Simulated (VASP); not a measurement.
Input of a VASP 6.6.1 run:

Contents of INCAR:

```
SYSTEM = RaTe
ALGO = Normal ; EDIFF = 1E-7
EDIFFG = -0.01 ; ENCUT = 600
GGA = PS ; IBRION = 2
ISIF = 4 ; ISMEAR = 0
LASPH = .True. ; LCHARG = .False.
LREAL = .False. ; LWAVE = .False.
NELM = 100 ; NSW = 60
PREC = Accurate ; SIGMA = 0.05
```

File KPOINTS:

```
k-points
0
Gamma
  6 6 4
  0 0 0
```

File POSCAR:

```
RaTe
1.0
    4.9423840069      0.0000000000      0.0000000000
   -2.4711920035      4.2802301052      0.0000000000
    0.0000000000      0.0000000000      8.6858000714
Ra Te
2 2
Direct
    0.0000000000      0.0000000000      0.0000000000
    0.0000000000      0.0000000000      0.5000000000
    0.3333333333      0.6666666667      0.2500000000
    0.6666666667      0.3333333333      0.7500000000
```

Potentials or basis: VASP PAW PBE potentials, release 64 (Ra_sv, Te).

Command:

```console
$ cat potpaw_PBE.64/Ra_sv/POTCAR potpaw_PBE.64/Te/POTCAR > POTCAR
$ mpirun -np 1 vasp_std > vasp.out
```

**Question.** Predict the band gap on the k mesh.

**Answer.** 1.82 eV (least direct gap 1.90 eV).

Final structure:
```
Ra Te
1.0
     4.94238    0.00000    0.00000
    -2.47119    4.28023    0.00000
     0.00000    0.00000    8.68580
Ra Te
2 2
Direct
  0.00000 0.00000 0.00000
  0.00000 0.00000 0.50000
  0.33333 0.66667 0.25000
  0.66667 0.33333 0.75000
```

Caveat: spin-orbit coupling is left out, which moves the levels of the heavy elements. A k mesh can miss the band edges.

Run time: the PBEsol cell relaxation behind this (4 atoms in its input) needed 65 s of wall time on one MPI rank of AMD EPYC 9R45 (Zen 5). The host was shared with other jobs, which can slow a run.
